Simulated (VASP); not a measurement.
# Sn (Pm-3m) in VASP: density of states with PBE

Aim: the density of states of Sn with PBE.

Everything below comes from runs of VASP 6.6.1. Logs are shortened: lines on timing, memory, paths and dates and some standing lists are left out, and cuts for length are marked.

## 1. The cell of the first run

The structure is cubic, space group Pm-3m (No. 221). The conventional cell has a = 3.087 Å, b = 3.087 Å, c = 3.087 Å, α = 90.00°, β = 90.00°, γ = 90.00°. Sn (site symmetry m-3m) has 6 Sn at 3.09 Å within 4.1 Å.

## 2. Density of states, PBE

Input file POSCAR:

```
Sn
1.0
    3.0874001424      0.0000000000      0.0000000000
    0.0000000000      3.0874001424      0.0000000000
    0.0000000000      0.0000000000      3.0874001424
Sn
1
Direct
    0.0000000000      0.0000000000      0.0000000000
```

Input file INCAR.step1:

```
ALGO = Normal
EDIFF = 1E-6
ENCUT = 520
GGA = PE
ISIF = 2
ISMEAR = -1
LASPH = True
LCHARG = True
LREAL = False
LWAVE = False
NBANDS = 13
NELM = 100
PREC = Accurate
SIGMA = 0.03
```

Input file KPOINTS.step1:

```
k-points
0
Gamma
  14 14 14
```

Input file INCAR.step2:

```
ALGO = Normal
EDIFF = 1E-6
ENCUT = 520
GGA = PE
ICHARG = 11
ISIF = 2
ISMEAR = -5
LASPH = True
LCHARG = False
LORBIT = 10
LREAL = False
LWAVE = False
NBANDS = 13
NEDOS = 1001
NELM = 100
PREC = Accurate
SIGMA = 0.03
```

Input file KPOINTS.step2:

```
k-points
0
Gamma
  21 21 21
```

Potentials or basis: VASP PAW PBE potentials, release 64 (Sn_d).

Started as:

```sh
$ cat potpaw_PBE.64/Sn_d/POTCAR > POTCAR
$ cp INCAR.step1 INCAR
$ cp KPOINTS.step1 KPOINTS
$ mpirun -np 1 vasp_std > vasp.out
$ cp INCAR.step2 INCAR
$ cp KPOINTS.step2 KPOINTS
$ mpirun -np 1 vasp_std > vasp.out
```

OUTCAR:

```text
EDIFF = 1E-6
   ENCUT = 520
   GGA = PE
   ICHARG = 11
   ISIF = 2
   ISMEAR = -5
   LASPH = True
   LORBIT = 10
   LREAL = False
   NELM = 100
   PREC = Accurate

 ion  position               nearest neighbor table
   1  0.000  0.000  0.000-

  LATTYP: Found a simple cubic cell.
 ALAT       =     3.0874001424

  Lattice vectors:

 A1 = (   3.0874001424,   0.0000000000,   0.0000000000)
 A2 = (   0.0000000000,   3.0874001424,   0.0000000000)
 A3 = (   0.0000000000,   0.0000000000,   3.0874001424)

Analysis of symmetry for initial positions (statically):
=====================================================================
 Subroutine PRICEL returns:
 Original cell was already a primitive cell.

 Routine SETGRP: Setting up the symmetry group for a
 simple cubic supercell.

 Subroutine GETGRP returns: Found 48 space group operations
 (whereof 48 operations were pure point group operations)
 out of a pool of 48 trial point group operations.

The static configuration has the point symmetry O_h .

Analysis of symmetry for dynamics (positions and initial velocities):
=====================================================================
 Subroutine PRICEL returns:
 Original cell was already a primitive cell.

 Routine SETGRP: Setting up the symmetry group for a
 simple cubic supercell.

 Subroutine GETGRP returns: Found 48 space group operations
 (whereof 48 operations were pure point group operations)
 out of a pool of 48 trial point group operations.

The dynamic configuration has the point symmetry O_h .

 Subroutine INISYM returns: Found 48 space group operations
 (whereof 48 operations are pure point group operations),
 and found     1 'primitive' translations

----------------------------------------------------------------------------------------

                                     Primitive cell

  volume of cell :      29.4292

  direct lattice vectors                    reciprocal lattice vectors
     3.087400142  0.000000000  0.000000000     0.323897115  0.000000000  0.000000000
     0.000000000  3.087400142  0.000000000     0.000000000  0.323897115  0.000000000
     0.000000000  0.000000000  3.087400142     0.000000000  0.000000000  0.323897115

  length of vectors
     3.087400142  3.087400142  3.087400142     0.323897115  0.323897115  0.323897115

  position of ions in fractional coordinates (direct lattice)
     0.000000000  0.000000000  0.000000000

  ion indices of the primitive-cell ions
   primitive index   ion index
                 1           1

[... 80 lines left out ...]
   ISYM   =      2    0-nonsym 1-usesym 2-fastsym
   POTIM  = 0.5000    time-step for ionic-motion
   TEBEG  =    0.0;   TEEND  =   0.0 temperature during run
   PSTRESS=    0.0 pullay stress
   NELECT =      14.0000    total number of electrons
   NUPDOWN=      -1.0000    fix difference up-down
   EMIN   =  10.00;   EMAX   =-10.00  energy-range for DOS
   EFERMI =   0.00;   METHOD = LEGACY
   ISMEAR =    -5;   SIGMA  =   0.03  broadening in eV -4-tet -1-fermi 0-gaus
   EFERMI_NEDOS =   21; number of points for ismear=-14 and -15
   IALGO  =     38    algorithm
   IMIX   =      4    mixing-type and parameters
     AMIX     =   0.40;   BMIX     =  1.00
     AMIX_MAG =   1.60;   BMIX_MAG =  1.00
  volume/ion in A,a.u.               =      29.43       198.60
  Fermi-wavevector in a.u.,A,eV,Ry     =   1.277982  2.415035 22.221537  1.633237
  Thomas-Fermi vector in A             =   2.410550
   LORBIT       =     10    0 simple, 1 ext, 2 COOP (PROOUT), +10 PAW based schemes
   GGA     = PE    functional components
   LHFCALC =     F    Hartree Fock is set to
   AEXX    =    0.0000 exact exchange contribution
   IVDW    =     0    specifies the selected vdW correction
   LEPSILON=     F    determine dielectric tensor
   LRPA    =     F    only Hartree local field effects (RPA)
 non-spin polarized calculation
 Fermi weights with tetrahedron method with Bloechl corrections
  energy-cutoff  :      520.00
  volume of cell :       29.43
 maximum number of plane-waves:       808
 NGX is ok and might be reduce to    24

 number of electron      13.9999994 magnetization

 Free energy of the ion-electron system (eV)
  ---------------------------------------------------
  ext. energy  EPLUGINS =         0.00000000
  ---------------------------------------------------
  free energy    TOTEN  =        -3.77226462 eV

  energy without entropy =       -3.77226462  energy(sigma->0) =       -3.77226462

 E-fermi :   6.9288     XC(G=0):  -9.8829

 val. band max:        7.0699203100   @ k =   0.3333   0.3333   0.2857
 cond. band min:       6.8185247277   @ k =   0.3810   0.3810   0.2381
 fundamental gap:     -0.2513955823
 Fermi energy:         6.9287613265

 k-point     1 :       0.0000    0.0000    0.0000
  band No.  band energies     occupation
      1     -14.6396      2.00000
      2     -14.6396      2.00000
      3     -14.2770      2.00000
      4     -14.2770      2.00000
      5     -14.2770      2.00000
      6      -3.6673      2.00000
      7      12.1947      0.00000
      8      12.1947      0.00000
      9      12.1947      0.00000
     10      15.5071      0.00000
     11      15.5071      0.00000
     12      16.7718      0.00000
     13      26.8461      0.00000
[... 354 lines left out ...]
  band No.  band energies     occupation
      1     -14.6165      2.00000
      2     -14.5384      2.00000
      3     -14.3163      2.00000
      4     -14.3063      2.00000
      5     -14.2828      2.00000
      6      -2.9582      2.00000
      7       8.1871     -0.01994
      8      11.1212      0.00000
      9      12.9346      0.00000
     10      16.3764      0.00000
     11      18.1789      0.00000
     12      20.8709      0.00000
     13      22.2635      0.00000

 [... further k-points ...]
[... 5 lines left out ...]
  --------------------------------------------------------------------------------------
  -------------------------------------------------------------------------------------
  Total       -0.0362326     -0.0362326     -0.0362326      0.0000000      0.0000000     -0.0000000
  in kB       -1.9725634     -1.9725634     -1.9725634      0.0000000      0.0000000     -0.0000000
  external PRESSURE =      -1.9725634 kB  Pullay stress =       0.0000000 kB

 VOLUME and BASIS-vectors are now :
 -----------------------------------------------------------------------------
  energy-cutoff  :      520.00
  volume of cell :       29.43
      direct lattice vectors                 reciprocal lattice vectors
     3.087400142  0.000000000  0.000000000     0.323897115  0.000000000  0.000000000
     0.000000000  3.087400142  0.000000000     0.000000000  0.323897115  0.000000000
     0.000000000  0.000000000  3.087400142     0.000000000  0.000000000  0.323897115

 POSITION                                       TOTAL-FORCE (eV/Angst)
 -----------------------------------------------------------------------------------
      0.00000      0.00000      0.00000         0.000000      0.000000      0.000000
 -----------------------------------------------------------------------------------
    total drift:                                0.000000     -0.000000     -0.000000

  FREE ENERGIE OF THE ION-ELECTRON SYSTEM (eV)
  ---------------------------------------------------
  free  energy   TOTEN  =        -3.7722646150 eV

  energy  without entropy=       -3.7722646150  energy(sigma->0) =       -3.77226462

 total charge

# of ion       s       p       d       tot
------------------------------------------
    1        1.234   1.000   9.966  12.200
```

OSZICAR.step1:

```text
N       E                     dE             d eps       ncg     rms          rms(c)
DAV:   1     0.802067759377E+02    0.80207E+02   -0.72037E+03  3201   0.156E+03
DAV:   2     0.202576568211E+01   -0.78181E+02   -0.75981E+02  3320   0.335E+02
DAV:   3    -0.365260341592E+01   -0.56784E+01   -0.56545E+01  3630   0.742E+01
DAV:   4    -0.377675683072E+01   -0.12415E+00   -0.12413E+00  3635   0.118E+01
DAV:   5    -0.378145693551E+01   -0.47001E-02   -0.47000E-02  4076   0.222E+00    0.155E+00
DAV:   6    -0.377633066004E+01    0.51263E-02   -0.10532E-02  3869   0.178E+00    0.874E-01
DAV:   7    -0.377611543863E+01    0.21522E-03   -0.73870E-03  3830   0.148E+00    0.115E-01
DAV:   8    -0.377619555610E+01   -0.80117E-04   -0.96206E-04  3790   0.494E-01    0.324E-02
DAV:   9    -0.377619139153E+01    0.41646E-05   -0.25315E-05  4158   0.645E-02    0.181E-02
DAV:  10    -0.377619123769E+01    0.15384E-06   -0.62296E-06  3410   0.322E-02
   1 F= -.37761912E+01 E0= -.37753554E+01  d E =-.167168E-02
```

It took 25 s on 1 thread of Intel Xeon 6975P-C (Granite Rapids), shared host; peak memory 0.21 GiB.

What came out:

```yaml
Valence_electrons_inside_the_program's_atomic_spheres: Sn 12.20
```

Levels at points of the mesh, in eV from the Fermi level:
| k point | band 3 | band 4 | band 5 | band 6 | band 7 | band 8 | band 9 | band 10 | band 11 | band 12 |
| --- | --- | --- | --- | --- | --- | --- | --- | --- | --- | --- |
| (0.00, 0.00, 0.00) | -21.21 | -21.21 | -21.21 | -10.60 | 5.27 | 5.27 | 5.27 | 8.58 | 8.58 | 9.84 |

Caveat: spin-orbit coupling is left out, which moves the levels of the heavy elements; tetrahedron occupations give inexact forces and stress in metals.
